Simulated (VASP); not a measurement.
Here is a VASP 6.6.1 calculation.

INCAR

```
PREC = Accurate ; ENCUT = 600
EDIFF = 1E-6 ; ISMEAR = 0
SIGMA = 0.2 ; LREAL = F
LASPH = T ; NELM = 120
ALGO = Normal ; ISIF = 2
LWAVE = F ; LCHARG = T
GGA = PE ; LELF = T
LVHAR = T ; NBANDS = 51
GGA_COMPAT = F
```

Contents of KPOINTS:

```
Automatic mesh
0
Gamma
  3 3 3
```

The input POSCAR:

```
Sn2C3
1.0
    5.3781816811      0.0000000000      0.0000000000
    0.0000000000      5.3781816811      0.0000000000
    0.0000000000      0.0000000000      5.3781816811
Sn C
4 6
Direct
    0.2500000000      0.2500000000      0.2500000000
    0.2500000000      0.7500000000      0.7500000000
    0.7500000000      0.7500000000      0.2500000000
    0.7500000000      0.2500000000      0.7500000000
    0.0000000000      0.5000000000      0.5000000000
    0.0000000000      0.5000000000      0.0000000000
    0.5000000000      0.0000000000      0.5000000000
    0.0000000000      0.0000000000      0.5000000000
    0.5000000000      0.0000000000      0.0000000000
    0.5000000000      0.5000000000      0.0000000000
```

Potentials or basis: VASP PAW PBE potentials, release 64 (Sn_d, C).

Run with:

```console
$ cat potpaw_PBE.64/Sn_d/POTCAR potpaw_PBE.64/C/POTCAR > POTCAR
$ mpirun -np 1 vasp_std > vasp.out
```

Question: What does it give for the pressure?

Answer: -0.1 GPa.

Question: What does it give for the band gap on the k mesh?

Answer: Zero (bands 40 and 41 overlap by 0.61 eV).

Caveat: the k points lie up to 0.39 Å⁻¹ apart, too coarse for converged energies and pressures of a metal; semilocal functionals underestimate gaps, and a narrow one can read as zero; spin-orbit coupling is left out, which moves the levels of the heavy elements.

Cost: the PBE single point behind this (10 atoms in its input) took 61 s on one MPI rank of Intel Xeon 8481C. The host was shared, so the time is rough.
